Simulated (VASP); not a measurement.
# SnO (Romarchite) (P4/nmm) in VASP: notebook

The runs below take SnO (Romarchite) through single point, with PBE, LDA, PBE+D4, PBE+D3(BJ), r2SCAN+rVV10.

Program: VASP 6.6.1. These are calculated values, not measurements. Logs are shortened: lines on timing, memory, paths and dates and some standing lists are left out, and cuts for length are marked.

## 1. The cell of the first run

It takes space group P4/nmm (No. 129, tetragonal). Conventional cell: a = 3.793 Å, b = 3.793 Å, c = 4.758 Å, α = 90.00°, β = 90.00°, γ = 90.00°. Within 2.9 Å of Sn (site symmetry 4mm) lie 4 O at 2.22 Å. Within 2.9 Å of O (site symmetry -4m2) lie 4 Sn at 2.22 Å and 4 O at 2.68 Å.

## 2. Single point, PBE

INCAR

```
SYSTEM = SnO
  PREC = Accurate
  ENCUT = 520
  EDIFF = 1E-7
  ISMEAR = -1
  SIGMA = 0.02
  LREAL = .FALSE.
  LASPH = .TRUE.
  NELM = 80
  ALGO = Normal
  ISIF = 2
  LWAVE = .FALSE.
  LCHARG = .TRUE.
  GGA = PE
  LELF = .TRUE.
  LVHAR = .TRUE.
  NBANDS = 28
```

KPOINTS

```
regular mesh
0
G
  6 6 6
  0 0 0
```

POSCAR

```
SnO
1.0
    3.7926488455      0.0000000000      0.0000000000
    0.0000000000      3.7926488455      0.0000000000
    0.0000000000      0.0000000000      4.7582138958
Sn O
2 2
Direct
    0.5000000000      0.0000000000      0.2410340807
    0.0000000000      0.5000000000      0.7589659193
    0.0000000000      0.0000000000      0.0000000000
    0.5000000000      0.5000000000      0.0000000000
```

Potentials or basis: VASP PAW PBE potentials, release 64 (Sn_d, O).

Launch:

```bash
cat potpaw_PBE.64/Sn_d/POTCAR potpaw_PBE.64/O/POTCAR > POTCAR
mpirun -np 1 vasp_std > vasp.out
```

OUTCAR:

```text
SYSTEM = SnO
   PREC = Accurate
   ENCUT = 520
   EDIFF = 1E-7
   ISMEAR = -1
   LREAL = .FALSE.
   LASPH = .TRUE.
   NELM = 80
   ISIF = 2
   GGA = PE

 ion  position               nearest neighbor table
   1  0.500  0.000  0.241-   3 2.22   4 2.22   4 2.22   3 2.22   2 3.53   2 3.53   2 3.53   2 3.53
                             2 3.64   2 3.64   2 3.64   2 3.64
   2  0.000  0.500  0.759-   3 2.22   4 2.22   3 2.22   4 2.22   1 3.53   1 3.53   1 3.53   1 3.53
                             1 3.64   1 3.64   1 3.64   1 3.64
   3  0.000  0.000  0.000-   1 2.22   2 2.22   2 2.22   1 2.22
   4  0.500  0.500  0.000-   1 2.22   2 2.22   1 2.22   2 2.22

  LATTYP: Found a simple tetragonal cell.
 ALAT       =     3.7926488455
 C/A-ratio  =     1.2545885711

  Lattice vectors:

 A1 = (   3.7926488455,   0.0000000000,   0.0000000000)
 A2 = (   0.0000000000,   3.7926488455,   0.0000000000)
 A3 = (   0.0000000000,   0.0000000000,   4.7582138958)

Analysis of symmetry for initial positions (statically):
=====================================================================
 Subroutine PRICEL returns:
 Original cell was already a primitive cell.

 Routine SETGRP: Setting up the symmetry group for a
 simple tetragonal supercell.

 Subroutine GETGRP returns: Found 16 space group operations
 (whereof  8 operations were pure point group operations)
 out of a pool of 16 trial point group operations.

The static configuration has the point symmetry D_2d.
 The point group associated with its full space group is D_4h.

Analysis of symmetry for dynamics (positions and initial velocities):
=====================================================================
 Subroutine PRICEL returns:
 Original cell was already a primitive cell.

 Routine SETGRP: Setting up the symmetry group for a
 simple tetragonal supercell.

 Subroutine GETGRP returns: Found 16 space group operations
 (whereof  8 operations were pure point group operations)
 out of a pool of 16 trial point group operations.

The dynamic configuration has the point symmetry D_2d.
 The point group associated with its full space group is D_4h.

 Subroutine INISYM returns: Found 16 space group operations
 (whereof  8 operations are pure point group operations),
 and found     1 'primitive' translations

----------------------------------------------------------------------------------------

                                     Primitive cell

  volume of cell :      68.4430

  direct lattice vectors                    reciprocal lattice vectors
     3.792648846  0.000000000  0.000000000     0.263667964  0.000000000  0.000000000
     0.000000000  3.792648846  0.000000000     0.000000000  0.263667964  0.000000000
     0.000000000  0.000000000  4.758213896     0.000000000  0.000000000  0.210162893

  length of vectors
     3.792648846  3.792648846  4.758213896     0.263667964  0.263667964  0.210162893

  position of ions in fractional coordinates (direct lattice)
     0.500000000  0.000000000  0.241034081
     0.000000000  0.500000000  0.758965919
     0.000000000  0.000000000  0.000000000
     0.500000000  0.500000000  0.000000000

  ion indices of the primitive-cell ions
   primitive index   ion index
                 1           1
                 2           2
                 3           3
                 4           4

----------------------------------------------------------------------------------------

 KPOINTS: regular mesh

Automatic generation of k-mesh.
 Grid dimensions read from file:
 generate k-points for:    6    6    6

 Generating k-lattice:

  Cartesian coordinates                     Fractional coordinates (reciprocal lattice)
     0.043944661  0.000000000  0.000000000     0.166666667  0.000000000  0.000000000
     0.000000000  0.043944661  0.000000000     0.000000000  0.166666667  0.000000000
     0.000000000  0.000000000  0.035027149     0.000000000  0.000000000  0.166666667

  Length of vectors
     0.043944661  0.043944661  0.035027149

  Shift w.r.t. Gamma in fractional coordinates (k-lattice)
     0.000000000  0.000000000  0.000000000

 Subroutine IBZKPT returns following result:
 ===========================================

 Found     40 irreducible k-points:

 Following reciprocal coordinates:
            Coordinates               Weight
  0.000000  0.000000  0.000000      1.000000
  0.166667  0.000000  0.000000      4.000000
  0.333333  0.000000  0.000000      4.000000
  0.500000  0.000000  0.000000      2.000000
  0.166667  0.166667  0.000000      4.000000
  0.333333  0.166667  0.000000      8.000000
[... 16 lines left out ...]
  0.333333  0.000000  0.333333      8.000000
  0.500000  0.000000  0.333333      4.000000
 [... further k-points ...]
   k-points           NKPTS =     40   k-points in BZ     NKDIM =     40   number of bands    NBANDS=     28
   number of dos      NEDOS =    301   number of ions     NIONS =      4
   total plane-waves  NPLWV =  28224
   dimension x,y,z NGX =    28 NGY =   28 NGZ =   36
   dimension x,y,z NGXF=    56 NGYF=   56 NGZF=   72
   ions per type =               2   2
   NGX,Y,Z   is equivalent  to a cutoff of  12.27, 12.27, 12.58 a.u.
   NGXF,Y,Z  is equivalent  to a cutoff of  24.55, 24.55, 25.16 a.u.
 SYSTEM =  SnO
   PREC   = accura    normal or accurate (medium, high low for compatibility)
   ISTART =      0    job   : 0-new  1-cont  2-samecut
   ICHARG =      2    charge: 1-file 2-atom 10-const
   ISPIN  =      1    spin polarized calculation?
   LNONCOLLINEAR =      F non collinear calculations
   LSORBIT =      F    spin-orbit coupling
   LASPH  =      T    aspherical Exc in radial PAW
   ENCUT  =  520.0 eV  38.22 Ry    6.18 a.u.   7.05  7.05  8.85*2*pi/ulx,y,z
   NELM   =     80;   NELMIN=  2; NELMDL= -5     # of ELM steps
   EDIFF  = 0.1E-06   stopping-criterion for ELM
   LREAL  =      F    real-space projection
   EDIFFG = 0.1E-05   stopping-criterion for IOM
   NSW    =      0    number of steps for IOM
   IBRION =     -1    ionic relax: 0-MD 1-quasi-New 2-CG
   NFREE  =      0    steps in history (QN), initial steepest desc. (CG)
   ISIF   =      2    stress and relaxation
   ISYM   =      2    0-nonsym 1-usesym 2-fastsym
   POTIM  = 0.5000    time-step for ionic-motion
   TEBEG  =    0.0;   TEEND  =   0.0 temperature during run
   PSTRESS=    0.0 pullay stress
   NELECT =      40.0000    total number of electrons
   NUPDOWN=      -1.0000    fix difference up-down
   EMIN   =  10.00;   EMAX   =-10.00  energy-range for DOS
   EFERMI =   0.00;   METHOD = LEGACY
   ISMEAR =    -1;   SIGMA  =   0.02  broadening in eV -4-tet -1-fermi 0-gaus
   EFERMI_NEDOS =   21; number of points for ismear=-14 and -15
   IALGO  =     38    algorithm
   IMIX   =      4    mixing-type and parameters
     AMIX     =   0.40;   BMIX     =  1.00
     AMIX_MAG =   1.60;   BMIX_MAG =  1.00
  volume/ion in A,a.u.               =      17.11       115.47
  Fermi-wavevector in a.u.,A,eV,Ry     =   1.368732  2.586528 25.489525  1.873427
  Thomas-Fermi vector in A             =   2.494670
   LORBIT       =      0    0 simple, 1 ext, 2 COOP (PROOUT), +10 PAW based schemes
   GGA     = PE    functional components
   LHFCALC =     F    Hartree Fock is set to
   AEXX    =    0.0000 exact exchange contribution
   IVDW    =     0    specifies the selected vdW correction
   LEPSILON=     F    determine dielectric tensor
   LRPA    =     F    only Hartree local field effects (RPA)
 non-spin polarized calculation
  energy-cutoff  :      520.00
  volume of cell :       68.44
 maximum number of plane-waves:      1868
   NGX = 15   NGY = 15   NGZ = 17

 number of electron      39.9999997 magnetization

 Free energy of the ion-electron system (eV)
  ---------------------------------------------------
  ext. energy  EPLUGINS =         0.00000000
  ---------------------------------------------------
  free energy    TOTEN  =       -22.63874579 eV

  energy without entropy =      -22.63820351  energy(sigma->0) =      -22.63847465

 E-fermi :   7.4547     XC(G=0): -10.3881

 val. band max:        7.4402661719   @ k =   0.5000   0.5000   0.0000
 cond. band min:       7.5028176724   @ k =   0.0000   0.0000   0.0000
 fundamental gap:      0.0625515005
 Fermi energy:         7.4547036518

 k-point     1 :       0.0000    0.0000    0.0000
  band No.  band energies     occupation
      1     -14.6204      2.00000
      2     -14.1600      2.00000
      3     -14.1600      2.00000
      4     -14.1516      2.00000
      5     -14.1094      2.00000
      6     -14.1051      2.00000
[... 20 lines left out ...]
     27      14.1863      0.00000
     28      14.5587      0.00000

 k-point     2 :       0.1667    0.0000    0.0000
  band No.  band energies     occupation
      1     -14.6050      2.00000
      2     -14.1766      2.00000
      3     -14.1541      2.00000
      4     -14.1522      2.00000
      5     -14.1223      2.00000
      6     -14.1112      2.00000
[... 20 lines left out ...]
     27      14.4526      0.00000
     28      16.4592      0.00000

 k-point     3 :       0.3333    0.0000    0.0000
  band No.  band energies     occupation
      1     -14.5621      2.00000
      2     -14.3493      2.00000
      3     -14.1372      2.00000
      4     -14.1335      2.00000
      5     -14.1143      2.00000
      6     -14.1133      2.00000
[... 20 lines left out ...]
     27      14.9455      0.00000
     28      17.6489      0.00000

 k-point     4 :       0.5000    0.0000    0.0000
  band No.  band energies     occupation
      1     -14.4836      2.00000
      2     -14.4836      2.00000
      3     -14.1183      2.00000
      4     -14.1183      2.00000
      5     -14.1183      2.00000
      6     -14.1183      2.00000
[... 20 lines left out ...]
     27      15.8855      0.00000
     28      15.8855      0.00000

 k-point     5 :       0.1667    0.1667    0.0000
  band No.  band energies     occupation
      1     -14.5940      2.00000
      2     -14.2444      2.00000
      3     -14.1625      2.00000
      4     -14.1358      2.00000
      5     -14.1293      2.00000
      6     -14.1102      2.00000
[... 20 lines left out ...]
     27      15.8368      0.00000
     28      17.0557      0.00000

 k-point     6 :       0.3333    0.1667    0.0000
  band No.  band energies     occupation
      1     -14.5636      2.00000
      2     -14.3913      2.00000
      3     -14.1486      2.00000
      4     -14.1212      2.00000
      5     -14.1129      2.00000
      6     -14.1125      2.00000
[... 463 lines left out ...]
      5     -14.0961      2.00000
      6     -14.0916      2.00000
[... 20 lines left out ...]
     27      15.3266      0.00000
     28      15.3266      0.00000

 k-point    22 :       0.1667    0.0000    0.3333
  band No.  band energies     occupation
      1     -14.5943      2.00000
      2     -14.2062      2.00000
      3     -14.1434      2.00000
      4     -14.1381      2.00000
      5     -14.1242      2.00000
      6     -14.1032      2.00000
[... 20 lines left out ...]
     27      15.4467      0.00000
     28      16.5831      0.00000

 k-point    23 :       0.3333    0.0000    0.3333
  band No.  band energies     occupation
      1     -14.5632      2.00000
      2     -14.3748      2.00000
      3     -14.1527      2.00000
      4     -14.1294      2.00000
      5     -14.1194      2.00000
      6     -14.1159      2.00000
[... 20 lines left out ...]
     27      15.9359      0.00000
     28      17.7529      0.00000

 k-point    24 :       0.5000    0.0000    0.3333
  band No.  band energies     occupation
      1     -14.4983      2.00000
      2     -14.4983      2.00000
      3     -14.1490      2.00000
      4     -14.1490      2.00000
      5     -14.1113      2.00000
      6     -14.1113      2.00000
[... 20 lines left out ...]
     27      16.6631      0.00000
     28      16.6631      0.00000

 [... further k-points ...]
[... 5 lines left out ...]
  --------------------------------------------------------------------------------------
  -------------------------------------------------------------------------------------
  Total        2.5329544      2.5329544      2.1507760      0.0000000     -0.0000000      0.0000000
  in kB       59.2937230     59.2937230     50.3473406      0.0000000     -0.0000000      0.0000000
  external PRESSURE =      56.3115955 kB  Pullay stress =       0.0000000 kB

 VOLUME and BASIS-vectors are now :
 -----------------------------------------------------------------------------
  energy-cutoff  :      520.00
  volume of cell :       68.44
      direct lattice vectors                 reciprocal lattice vectors
     3.792648846  0.000000000  0.000000000     0.263667964  0.000000000  0.000000000
     0.000000000  3.792648846  0.000000000     0.000000000  0.263667964  0.000000000
     0.000000000  0.000000000  4.758213896     0.000000000  0.000000000  0.210162893

 POSITION                                       TOTAL-FORCE (eV/Angst)
 -----------------------------------------------------------------------------------
      1.89632      0.00000      1.14689         0.000000      0.000000      0.582948
      0.00000      1.89632      3.61132        -0.000000     -0.000000     -0.582948
      0.00000      0.00000      0.00000        -0.000000      0.000000      0.000000
      1.89632      1.89632      0.00000        -0.000000     -0.000000      0.000000
 -----------------------------------------------------------------------------------
    total drift:                                0.000000      0.000000      0.000000

  FREE ENERGIE OF THE ION-ELECTRON SYSTEM (eV)
  ---------------------------------------------------
  free  energy   TOTEN  =       -22.6387457885 eV

  energy  without entropy=      -22.6382035144  energy(sigma->0) =      -22.63847465
```

It took 35 s on 1 thread of Intel Xeon 6975P-C (Granite Rapids), shared host; peak memory 0.2 GiB.

What came out:

```
Free energy            : -22.6387 eV
Pressure               : 5.6 GPa
Largest force          : 0.583 eV/Å
Band gap on the k mesh : zero (band 20 reaches 7.50 eV, above the bottom of band 21 at 7.44 eV)
```

Forces on the atoms (eV/Å):
```
Sn   0.000  0.000  0.583
Sn   0.000  0.000 -0.583
O    0.000  0.000  0.000
O    0.000  0.000  0.000
```

Stress tensor (GPa, compression positive):
```
5.93 0.00 0.00
0.00 5.93 0.00
0.00 0.00 5.03
```

Caveat: spin-orbit coupling is left out, which moves the levels of the heavy elements.

## 3. Single point, LDA

INCAR

```
  PREC = Accurate
  ENCUT = 520
  EDIFF = 1E-6
  ISMEAR = -1
  SIGMA = 0.02
  LREAL = False
  LASPH = True
  NELM = 60
  ALGO = Normal
  ISIF = 2
  LWAVE = False
  LCHARG = True
  LELF = True
  LVHAR = True
  NBANDS = 28
```

KPOINTS

```
Automatic mesh
0
Gamma
  6 6 6
```

POSCAR is that of step 2.

Potentials or basis: VASP PAW LDA potentials, release 64 (Sn_d, O).

Launch:

```bash
cat potpaw_LDA.64/Sn_d/POTCAR potpaw_LDA.64/O/POTCAR > POTCAR
mpirun -np 1 vasp_std > vasp.out
```

Wall time 32 s (1 thread of Intel Xeon 6975P-C (Granite Rapids), shared host); peak memory 0.18 GiB.

Results (log left out):

- Free energy: -25.7231 eV
- Pressure: -1.5 GPa
- Largest force: 0.009 eV/Å

Forces in eV/Å, atoms in the order of the input:
```
Sn   0.000  0.000 -0.009
Sn   0.000  0.000  0.009
O    0.000  0.000  0.000
O    0.000  0.000  0.000
```

Stress tensor (GPa, compression positive):
```
-1.68  0.00  0.00
 0.00 -1.68  0.00
 0.00  0.00 -1.27
```

Levels at points of the mesh, in eV from the Fermi level:
```tsv
k point	band 16	band 17	band 18	band 19	band 20	band 21	band 22	band 23	band 24	band 25
(0.00, 0.00, 0.00)	-6.40	-3.51	-3.21	-3.21	0.00	2.16	4.42	4.64	4.64	5.73
(0.50, 0.00, 0.00)	-5.08	-4.93	-4.93	-2.74	-2.74	3.26	3.26	5.89	5.89	6.05
(0.50, 0.50, 0.00)	-5.21	-2.53	-2.53	-1.87	-1.87	0.01	0.01	4.45	4.45	7.39
(0.00, 0.00, 0.50)	-3.58	-3.23	-3.23	-2.96	-2.19	1.54	2.83	2.83	3.64	8.04
(0.50, 0.00, 0.50)	-5.58	-4.89	-4.89	-1.72	-1.72	2.67	2.67	5.36	5.36	6.71
(0.50, 0.50, 0.50)	-5.73	-2.75	-2.75	-2.53	-2.53	2.36	2.36	4.16	4.16	5.61
```

Caveat: spin-orbit coupling is left out, which moves the levels of the heavy elements.

## 4. Single point, PBE+D4

This run uses another cell than the first one, of 17.41 Å³/atom, 1.017 times its volume.

INCAR

```
SYSTEM = SnO
  PREC = Accurate
  ENCUT = 520
  EDIFF = 1E-7
  ISMEAR = -1
  SIGMA = 0.02
  LREAL = .False.
  LASPH = .True.
  NELM = 60
  ALGO = Normal
  ISIF = 2
  LWAVE = .False.
  LCHARG = .False.
  GGA = PE
  IVDW = 13
  NBANDS = 28
```

KPOINTS

```
Automatic mesh
0
Gamma
  6 6 6
  0 0 0
```

POSCAR

```
SnO
1.0
    3.8320215358      0.0000000000      0.0000000000
    0.0000000000      3.8320215358      0.0000000000
    0.0000000000      0.0000000000      4.7415670460
Sn O
2 2
Direct
    0.5000000000      0.0000000000      0.2447167776
    0.0000000000      0.5000000000      0.7552832224
    0.0000000000      0.0000000000      0.0000000000
    0.5000000000      0.5000000000      0.0000000000
```

Potentials or basis: VASP PAW PBE potentials, release 64 (Sn_d, O).

Launch:

```bash
cat potpaw_PBE.64/Sn_d/POTCAR potpaw_PBE.64/O/POTCAR > POTCAR
mpirun -np 1 vasp_std > vasp.out
```

Wall time 53 s (1 thread of Intel Xeon 6975P-C (Granite Rapids), shared host); peak memory 0.21 GiB.

Results (log left out):

```
Free energy                : -23.7819 eV
Pressure                   : 0.2 GPa
Largest force              : 0.079 eV/Å
Band gap on the k mesh     : zero (band 20 reaches 7.17 eV, above the bottom of band 21 at 7.13 eV)
Dispersion energy per atom : -0.275 eV
```

Forces in eV/Å, atoms in the order of the input:
```
Sn   0.000  0.000  0.079
Sn   0.000  0.000 -0.079
O    0.000  0.000  0.000
O    0.000  0.000  0.000
```

Levels at points of the mesh, in eV from the Fermi level:
```csv
k point,band 18,band 19,band 20,band 21,band 22,band 23
"(0.00, 0.00, 0.00)",-3.02,-3.02,0.04,2.22,4.54,4.54
"(0.50, 0.00, 0.00)",-4.67,-2.66,-2.66,3.34,3.34,5.83
"(0.50, 0.50, 0.00)",-2.37,-1.83,-1.83,-0.01,-0.01,4.58
"(0.00, 0.00, 0.50)",-3.04,-2.93,-2.06,1.77,2.82,2.82
"(0.50, 0.00, 0.50)",-4.62,-1.65,-1.65,2.75,2.75,5.30
"(0.50, 0.50, 0.50)",-2.73,-2.37,-2.37,2.35,2.35,4.30
```

Caveat: spin-orbit coupling is left out, which moves the levels of the heavy elements; pairwise dispersion overbinds metals, which lowers pressure and volume.

(Continued in part 2 of 2.)
